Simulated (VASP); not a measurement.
# KF (R-3m) in VASP: further runs

KF is run at these levels: PBE; tasks: single point.

All numbers are computed with VASP 6.6.1; they aren't measurements. Logs are shortened: lines on timing, memory, paths and dates and some standing lists are left out, and cuts for length are marked.

## 1. The cell of the first run

The structure is trigonal, space group R-3m (No. 166). Conventional cell: a = 3.732 Å, b = 3.732 Å, c = 9.747 Å, α = 90.00°, β = 90.00°, γ = 120.00°. Within 3.9 Å of K (site symmetry -3m) lie 6 F at 2.70 Å and 12 K at 3.73 to 3.90 Å. Within 3.9 Å of F (site symmetry -3m) lie 6 K at 2.70 Å and 12 F at 3.73 to 3.90 Å.

## 2. Single point, PBE (19.60 Å³/atom)

The input, INCAR:

```
SYSTEM = KF
PREC     = Accurate       ! precision mode
ENCUT    = 520            ! plane-wave cutoff, eV
EDIFF    = 1E-6           ! SCF threshold, eV
ISMEAR   = 0              ! smearing method
SIGMA    = 0.05           ! smearing width, eV
LREAL    = .FALSE.        ! projectors in reciprocal space
LASPH    = .TRUE.         ! aspherical terms in the spheres
NELM     = 80             ! most SCF steps
ALGO     = Normal         ! electronic algorithm
ISIF     = 2              ! what is computed and relaxed
LWAVE    = .FALSE.        ! write WAVECAR
LCHARG   = .FALSE.        ! write CHGCAR
GGA      = PE             ! functional
NBANDS   = 15             ! bands
```

The input, KPOINTS:

```
regular mesh
0
G
  8 8 8
  0 0 0
```

The input, POSCAR:

```
KF
1.0
    0.1164688126      2.7554902465      2.7554902465
    2.7554902465      0.1164688126      2.7554902465
    2.7554902465      2.7554902465      0.1164688126
K F
1 1
Direct
    0.0000000000      0.0000000000      0.0000000000
    0.5000000000      0.5000000000      0.5000000000
```

Potentials or basis: VASP PAW PBE potentials, release 64 (K_sv, F).

Run with:

```sh
$ cat potpaw_PBE.64/K_sv/POTCAR potpaw_PBE.64/F/POTCAR > POTCAR
$ mpirun -np 1 vasp_std > vasp.out
```

OUTCAR:

```text
SYSTEM = KF
   PREC = Accurate
   ENCUT = 520
   EDIFF = 1E-6
   ISMEAR = 0
   LREAL = .FALSE.
   LASPH = .TRUE.
   NELM = 80
   ISIF = 2
   GGA = PE

 ion  position               nearest neighbor table
   1  0.000  0.000  0.000-   2 2.70   2 2.70   2 2.70   2 2.70   2 2.70   2 2.70
   2  0.500  0.500  0.500-   1 2.70   1 2.70   1 2.70   1 2.70   1 2.70   1 2.70

  LATTYP: Found a trigonal (rhomboedric) cell.
 ALAT       =     3.8985917947
 COS(alpha) =     0.5417839404

  Lattice vectors:

 A1 = (   0.1164688126,   2.7554902465,   2.7554902465)
 A2 = (   2.7554902465,   0.1164688126,   2.7554902465)
 A3 = (   2.7554902465,   2.7554902465,   0.1164688126)

Analysis of symmetry for initial positions (statically):
=====================================================================
 Subroutine PRICEL returns:
 Original cell was already a primitive cell.

 Routine SETGRP: Setting up the symmetry group for a
 trigonal (rhombohedral) supercell.

 Subroutine GETGRP returns: Found 12 space group operations
 (whereof 12 operations were pure point group operations)
 out of a pool of 12 trial point group operations.

The static configuration has the point symmetry D_3d.

Analysis of symmetry for dynamics (positions and initial velocities):
=====================================================================
 Subroutine PRICEL returns:
 Original cell was already a primitive cell.

 Routine SETGRP: Setting up the symmetry group for a
 trigonal (rhombohedral) supercell.

 Subroutine GETGRP returns: Found 12 space group operations
 (whereof 12 operations were pure point group operations)
 out of a pool of 12 trial point group operations.

The dynamic configuration has the point symmetry D_3d.

 Subroutine INISYM returns: Found 12 space group operations
 (whereof 12 operations are pure point group operations),
 and found     1 'primitive' translations

----------------------------------------------------------------------------------------

                                     Primitive cell

  volume of cell :      39.1920

  direct lattice vectors                    reciprocal lattice vectors
     0.116468813  2.755490246  2.755490246    -0.193385423  0.185542912  0.185542912
     2.755490246  0.116468813  2.755490246     0.185542912 -0.193385423  0.185542912
     2.755490246  2.755490246  0.116468813     0.185542912  0.185542912 -0.193385423

  length of vectors
     3.898591795  3.898591795  3.898591795     0.325960529  0.325960529  0.325960529

  position of ions in fractional coordinates (direct lattice)
[... 91 lines left out ...]
   NUPDOWN=      -1.0000    fix difference up-down
   EMIN   =  10.00;   EMAX   =-10.00  energy-range for DOS
   EFERMI =   0.00;   METHOD = LEGACY
   ISMEAR =     0;   SIGMA  =   0.05  broadening in eV -4-tet -1-fermi 0-gaus
   EFERMI_NEDOS =   21; number of points for ismear=-14 and -15
   IALGO  =     38    algorithm
   IMIX   =      4    mixing-type and parameters
     AMIX     =   0.40;   BMIX     =  1.00
     AMIX_MAG =   1.60;   BMIX_MAG =  1.00
  volume/ion in A,a.u.               =      19.60       132.24
  Fermi-wavevector in a.u.,A,eV,Ry     =   1.214458  2.294992 20.067331  1.474907
  Thomas-Fermi vector in A             =   2.349877
   LORBIT       =      0    0 simple, 1 ext, 2 COOP (PROOUT), +10 PAW based schemes
   GGA     = PE    functional components
   LHFCALC =     F    Hartree Fock is set to
   AEXX    =    0.0000 exact exchange contribution
   IVDW    =     0    specifies the selected vdW correction
   LEPSILON=     F    determine dielectric tensor
   LRPA    =     F    only Hartree local field effects (RPA)
 non-spin polarized calculation
 Gauss-broadening in eV      SIGMA  =   0.05
  energy-cutoff  :      520.00
  volume of cell :       39.19
 maximum number of plane-waves:      1072
 NGX is ok and might be reduce to    30

 number of electron      16.0000002 magnetization

 Free energy of the ion-electron system (eV)
  ---------------------------------------------------
  ext. energy  EPLUGINS =         0.00000000
  ---------------------------------------------------
  free energy    TOTEN  =        -8.28779874 eV

  energy without entropy =       -8.28779874  energy(sigma->0) =       -8.28779874

 E-fermi :  -2.6184     XC(G=0):  -8.2855

 val. band max:       -2.8376121377   @ k =   0.0000   0.0000   0.0000
 cond. band min:       3.1439318862   @ k =   0.0000   0.0000   0.0000
 fundamental gap:      5.9815440239
 Fermi energy:        -2.6183613276

 k-point     1 :       0.0000    0.0000    0.0000
  band No.  band energies     occupation
      1     -29.1060      2.00000
      2     -21.5065      2.00000
      3     -12.3879      2.00000
      4     -12.3643      2.00000
      5     -12.3643      2.00000
      6      -2.9069      2.00000
      7      -2.8376      2.00000
      8      -2.8376      2.00000
      9       3.1439      0.00000
     10       7.3382      0.00000
     11       7.9068      0.00000
     12       7.9068      0.00000
     13       9.3934      0.00000
     14       9.3934      0.00000
[... 401 lines left out ...]
      2     -21.5519      2.00000
      3     -12.5540      2.00000
      4     -12.4473      2.00000
      5     -12.3877      2.00000
      6      -3.3964      2.00000
      7      -3.0820      2.00000
      8      -3.0278      2.00000
      9       5.2251      0.00000
     10       6.9587      0.00000
     11       8.4983      0.00000
     12       8.9204      0.00000
     13      10.1297      0.00000
     14      10.3985      0.00000
     15      14.8531      0.00000

 [... further k-points ...]

------------------------ aborting loop because EDIFF is reached ----------------------------------------

  FORCE on cell =-STRESS in cart. coord.  units (eV):
  Direction    XX          YY          ZZ          XY          YZ          ZX
  --------------------------------------------------------------------------------------
  -------------------------------------------------------------------------------------
  Total        0.1061548      0.1061548      0.1061548     -0.1588799     -0.1588799     -0.1588799
  in kB        4.3396328      4.3396328      4.3396328     -6.4950443     -6.4950443     -6.4950443
  external PRESSURE =       4.3396328 kB  Pullay stress =       0.0000000 kB

 VOLUME and BASIS-vectors are now :
 -----------------------------------------------------------------------------
  energy-cutoff  :      520.00
  volume of cell :       39.19
      direct lattice vectors                 reciprocal lattice vectors
     0.116468813  2.755490246  2.755490246    -0.193385423  0.185542912  0.185542912
     2.755490246  0.116468813  2.755490246     0.185542912 -0.193385423  0.185542912
     2.755490246  2.755490246  0.116468813     0.185542912  0.185542912 -0.193385423

 POSITION                                       TOTAL-FORCE (eV/Angst)
 -----------------------------------------------------------------------------------
      0.00000      0.00000      0.00000         0.000000      0.000000      0.000000
      2.81372      2.81372      2.81372        -0.000000      0.000000     -0.000000
 -----------------------------------------------------------------------------------
    total drift:                                0.000000      0.000000      0.000000

  FREE ENERGIE OF THE ION-ELECTRON SYSTEM (eV)
  ---------------------------------------------------
  free  energy   TOTEN  =        -8.2877987396 eV

  energy  without entropy=       -8.2877987396  energy(sigma->0) =       -8.28779874
```

OSZICAR:

```text
N       E                     dE             d eps       ncg     rms          rms(c)
DAV:   1     0.108221800292E+03    0.10822E+03   -0.82186E+03  1950   0.103E+03
DAV:   2    -0.502686459795E+01   -0.11325E+03   -0.10488E+03  2504   0.281E+02
DAV:   3    -0.943741154465E+01   -0.44105E+01   -0.43919E+01  2696   0.493E+01
DAV:   4    -0.955984265676E+01   -0.12243E+00   -0.12242E+00  2534   0.755E+00
DAV:   5    -0.956130134685E+01   -0.14587E-02   -0.14587E-02  2691   0.701E-01    0.628E+00
DAV:   6    -0.832201726953E+01    0.12393E+01   -0.35446E+00  2055   0.145E+01    0.387E+00
DAV:   7    -0.829108936828E+01    0.30928E-01   -0.65750E-02  2468   0.222E+00    0.217E+00
DAV:   8    -0.828546162213E+01    0.56277E-02   -0.52637E-02  2188   0.225E+00    0.197E-01
DAV:   9    -0.828708845684E+01   -0.16268E-02   -0.37930E-03  2475   0.513E-01    0.123E-01
DAV:  10    -0.828766716119E+01   -0.57870E-03   -0.47523E-04  2125   0.186E-01    0.637E-02
DAV:  11    -0.828779909447E+01   -0.13193E-03   -0.12869E-04  2139   0.947E-02    0.196E-02
DAV:  12    -0.828779843820E+01    0.65628E-06   -0.11549E-05  2398   0.334E-02    0.389E-03
DAV:  13    -0.828779873958E+01   -0.30138E-06   -0.20355E-06  2174   0.126E-02
   1 F= -.82877987E+01 E0= -.82877987E+01  d E =-.544440E-12
```

Wall time 33 s (1 thread of Intel Xeon Platinum 8259CL at 2.50GHz (Skylake/Cascade Lake), shared host); peak memory 0.18 GiB.

Results:

| Property | Result |
| --- | --- |
| Free energy | -8.2878 eV |
| Pressure | 0.4 GPa |
| Band gap on the k mesh | 5.98 eV |

Levels at points of the mesh, in eV from the valence-band top:
| k point | band 4 | band 5 | band 6 | band 7 | band 8 | band 9 | band 10 | band 11 | band 12 | band 13 |
| --- | --- | --- | --- | --- | --- | --- | --- | --- | --- | --- |
| (0.00, 0.00, 0.00) | -9.53 | -9.53 | -0.07 | 0.00 | 0.00 | 5.98 | 10.18 | 10.74 | 10.74 | 12.23 |
| (0.50, 0.00, 0.00) | -9.59 | -9.56 | -0.79 | -0.42 | -0.32 | 8.95 | 10.43 | 11.66 | 12.20 | 13.94 |
| (0.50, 0.50, 0.00) | -9.73 | -9.71 | -0.26 | -0.11 | -0.06 | 8.13 | 10.09 | 11.57 | 13.37 | 13.95 |
| (0.50, 0.50, 0.50) | -9.55 | -9.55 | -0.80 | -0.27 | -0.27 | 8.73 | 10.20 | 11.81 | 11.81 | 14.04 |

A k mesh can miss the band edges.

## 3. Single point, PBE (19.60 Å³/atom)

The input, INCAR:

```
  PREC = Accurate
  ENCUT = 520
  EDIFF = 1E-6
  ISMEAR = 0
  SIGMA = 0.05
  LREAL = F
  LASPH = T
  NELM = 60
  ALGO = Normal
  ISIF = 2
  LWAVE = F
  LCHARG = F
  GGA = PE
  NBANDS = 15
```

The input, KPOINTS:

```
regular mesh
0
Gamma
  8 8 8
```

The input, POSCAR:

```
KF
1.0
   -0.1140260218      2.6402257129      2.6402257129
    2.6402257129     -0.1140260218      2.6402257129
    2.6402257129      2.6402257129     -0.1140260218
K F
1 1
Direct
    0.0000000000      0.0000000000      0.0000000000
    0.5000000000      0.5000000000      0.5000000000
```

Potentials or basis: VASP PAW PBE potentials, release 64 (K_sv, F).

Run with:

```sh
$ cat potpaw_PBE.64/K_sv/POTCAR potpaw_PBE.64/F/POTCAR > POTCAR
$ mpirun -np 1 vasp_std > vasp.out
```

Wall time 25 s (1 thread of Intel Xeon Platinum 8259CL at 2.50GHz (Skylake/Cascade Lake), shared host); peak memory 0.18 GiB.

Results (log left out):

* Free energy: -8.2894 eV
* Pressure: 0.4 GPa
* Band gap on the k mesh: 5.97 eV

Stress tensor (GPa, compression positive):
```
0.44 0.50 0.50
0.50 0.44 0.50
0.50 0.50 0.44
```

Levels at points of the mesh, in eV from the valence-band top:
| k point | band 6 | band 7 | band 8 | band 9 | band 10 | band 11 |
| --- | --- | --- | --- | --- | --- | --- |
| (0.00, 0.00, 0.00) | -0.06 | -0.06 | 0.00 | 5.97 | 10.32 | 10.32 |
| (0.50, 0.00, 0.00) | -0.81 | -0.38 | -0.29 | 8.84 | 10.30 | 11.57 |
| (0.50, 0.50, 0.00) | -0.27 | -0.13 | -0.08 | 8.12 | 10.08 | 11.56 |
| (0.50, 0.50, 0.50) | -0.80 | -0.44 | -0.44 | 9.04 | 10.55 | 11.95 |

## 4. Single point, PBE (19.91 Å³/atom)

This run uses another cell than the first one, of 19.91 Å³/atom.

The input, INCAR:

```
SYSTEM = KF
ALGO = Normal
EDIFF = 1E-6
ENCUT = 520
GGA = PE
ISIF = 2
ISMEAR = 0
LASPH = .True.
LCHARG = .True.
LELF = .True.
LREAL = .False.
LVHAR = .True.
LWAVE = .False.
NBANDS = 15
NELM = 100
PREC = Accurate
SIGMA = 0.05
```

The input, KPOINTS:

```
k-points
0
Gamma
  8 8 8
  0 0 0
```

The input, POSCAR:

```
KF
1.0
    0.1469063856      2.7859432529      2.7859432529
    2.7859432529      0.1469063856      2.7859432529
    2.7859432529      2.7859432529      0.1469063856
K F
1 1
Direct
    0.0000000000      0.0000000000      0.0000000000
    0.5000000000      0.5000000000      0.5000000000
```

Potentials or basis: VASP PAW PBE potentials, release 64 (K_sv, F).

Run with:

```sh
$ cat potpaw_PBE.64/K_sv/POTCAR potpaw_PBE.64/F/POTCAR > POTCAR
$ mpirun -np 1 vasp_std > vasp.out
```

OUTCAR:

```text
SYSTEM = KF
   EDIFF = 1E-6
   ENCUT = 520
   GGA = PE
   ISIF = 2
   ISMEAR = 0
   LASPH = .True.
   LREAL = .False.
   NELM = 100
   PREC = Accurate

 ion  position               nearest neighbor table
   1  0.000  0.000  0.000-   2 2.71   2 2.71   2 2.71   2 2.71   2 2.71   2 2.71
   2  0.500  0.500  0.500-   1 2.71   1 2.71   1 2.71   1 2.71   1 2.71   1 2.71

  LATTYP: Found a trigonal (rhomboedric) cell.
 ALAT       =     3.9426566047
 COS(alpha) =     0.5519638990

  Lattice vectors:
[... 620 lines left out ...]

------------------------ aborting loop because EDIFF is reached ----------------------------------------

  FORCE on cell =-STRESS in cart. coord.  units (eV):
  Direction    XX          YY          ZZ          XY          YZ          ZX
  --------------------------------------------------------------------------------------
  -------------------------------------------------------------------------------------
  Total       -0.0229451     -0.0229451     -0.0229451     -0.2100375     -0.2100375     -0.2100375
  in kB       -0.9230065     -0.9230065     -0.9230065     -8.4491309     -8.4491309     -8.4491309
  external PRESSURE =      -0.9230065 kB  Pullay stress =       0.0000000 kB

 VOLUME and BASIS-vectors are now :
 -----------------------------------------------------------------------------
  energy-cutoff  :      520.00
  volume of cell :       39.83
      direct lattice vectors                 reciprocal lattice vectors
     0.146906386  2.785943253  2.785943253    -0.194330054  0.184596065  0.184596065
     2.785943253  0.146906386  2.785943253     0.184596065 -0.194330054  0.184596065
     2.785943253  2.785943253  0.146906386     0.184596065  0.184596065 -0.194330054

 POSITION                                       TOTAL-FORCE (eV/Angst)
 -----------------------------------------------------------------------------------
      0.00000      0.00000      0.00000        -0.000000     -0.000000     -0.000000
      2.85940      2.85940      2.85940         0.000000      0.000000      0.000000
 -----------------------------------------------------------------------------------
    total drift:                                0.000000      0.000000      0.000000

  FREE ENERGIE OF THE ION-ELECTRON SYSTEM (eV)
  ---------------------------------------------------
  free  energy   TOTEN  =        -8.2833034521 eV

  energy  without entropy=       -8.2833034521  energy(sigma->0) =       -8.28330345
```

stdout:

```text
POSCAR found type information on POSCAR K F
 POSCAR found :  2 types and       2 ions
 scaLAPACK will be used
 LDA part: xc-table for (Slater+PW92), standard interpolation
 POSCAR, INCAR and KPOINTS ok, starting setup
 FFT: planning ... GRIDC
 FFT: planning ... GRID_SOFT
 FFT: planning ... GRID
 WAVECAR not read
 entering main loop
```

Wall time 36 s (1 thread of Intel Xeon Platinum 8259CL at 2.50GHz (Skylake/Cascade Lake), shared host); peak memory 0.19 GiB.

Results:

- Free energy: -8.2833 eV
- Pressure: -0.1 GPa
- Band gap on the k mesh: 5.88 eV

Stress tensor (GPa, compression positive):
```
-0.09 -0.84 -0.84
-0.84 -0.09 -0.84
-0.84 -0.84 -0.09
```

Levels at points of the mesh, in eV from the valence-band top:
```
           k point  band 5  band 6  band 7  band 8  band 9  band 10  band 11  band 12
(0.00, 0.00, 0.00)   -9.61   -0.09    0.00    0.00    5.88    10.03    10.71    10.71
(0.50, 0.00, 0.00)   -9.63   -0.78   -0.43   -0.31    8.87    10.31    11.51    12.18
(0.50, 0.50, 0.00)   -9.78   -0.28   -0.13   -0.07    8.09     9.98    11.43    13.24
(0.50, 0.50, 0.50)   -9.62   -0.79   -0.25   -0.25    8.59    10.03    11.69    11.69
```

A k mesh can miss the band edges.

## 5. The runs side by side

| cell | gap on the mesh (eV) | pressure (GPa) |
| --- | --- | --- |
| a = 3.899 Å, angles 57.2°, 2 atoms | 5.98 | 0.4 |
| a = 3.736 Å, angles 62.8°, 2 atoms | 5.97 | 0.4 |
| a = 3.943 Å, angles 56.5°, 2 atoms | 5.88 | -0.1 |

Alike in all rows: task single point; level PBE; potentials or basis VASP PAW PBE potentials, release 64 (K_sv, F); no spin polarisation; k mesh 8 × 8 × 8; cutoff (eV) 520; smearing gaussian 0.05 eV.

Absolute energies hang on the potentials; compare differences alone.
